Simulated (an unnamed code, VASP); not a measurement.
One calculation of Al2O3, two programs

```xyz
10
Lattice="2.3803 1.3742 4.3319 -2.3803 1.3742 4.3319 0.0000 -2.7485 4.3319" Properties=species:S:1:pos:R:3 pbc="T T T"
Al    0.0000    0.0000    4.5755
Al    0.0000    0.0000    1.9223
Al    0.0000    0.0000    8.4201
Al    0.0000    0.0000   11.0733
O    -0.9213    1.3742    7.5808
O    -0.7295   -1.4850    7.5808
O     1.6508    0.1108    7.5808
O     0.9213   -1.3742    5.4148
O     0.7295    1.4850    5.4148
O    -1.6508   -0.1108    5.4148
```

Alike in both runs: functional PBE; k mesh 8 × 8 × 8; occupations fermi-dirac, width 0.02 eV; no spin polarisation.

The unnamed code relaxed the structure, and its values are those at the end. VASP's run is a single point on that final structure, the one shown.

```csv
,VASP,unnamed code
version,VASP 6.6.1,unnamed code
potentials or method,"VASP PAW PBE potentials, release 64 (Al, O)","plane-wave PAW, scalar-relativistic"
plane-wave cutoff (eV),520,420
valence electrons in the cell,48,48
```

The unnamed code gave:

- gap on the k mesh at the Fermi level (eV): 6.22
- pressure (GPa): 7.3

Task: What did VASP give for the same quantities?

Result: gap on the k mesh at the Fermi level (eV): 6.22; pressure (GPa): 7.2.

With one functional, cell and mesh, what is left measures potentials, basis and numerics. The unnamed code's warnings: stress scf threshold loose.

Cost of the runs:

|  | unnamed code | VASP |
| --- | --- | --- |
| wall time | 3.6 s | not given |
| run on | 4 threads | 1 core |
| processor | Intel Xeon 6975P-C (Granite Rapids) | Intel Xeon Platinum 8259CL (Skylake/Cascade Lake) |
| launch command | `dft run input.yaml --threads 4 --pin off --max-ram 8192MiB --backend cpu --events-out ev --progress --plain --runs-dir out` | `mpirun -np 1 vasp_std > vasp.out` |

Each time is that of a single run on a host shared with other jobs, which can slow it. The unnamed code's time covers its whole relaxation, of 3 steps. The unnamed code was a development build. These times show the scale of the cost.
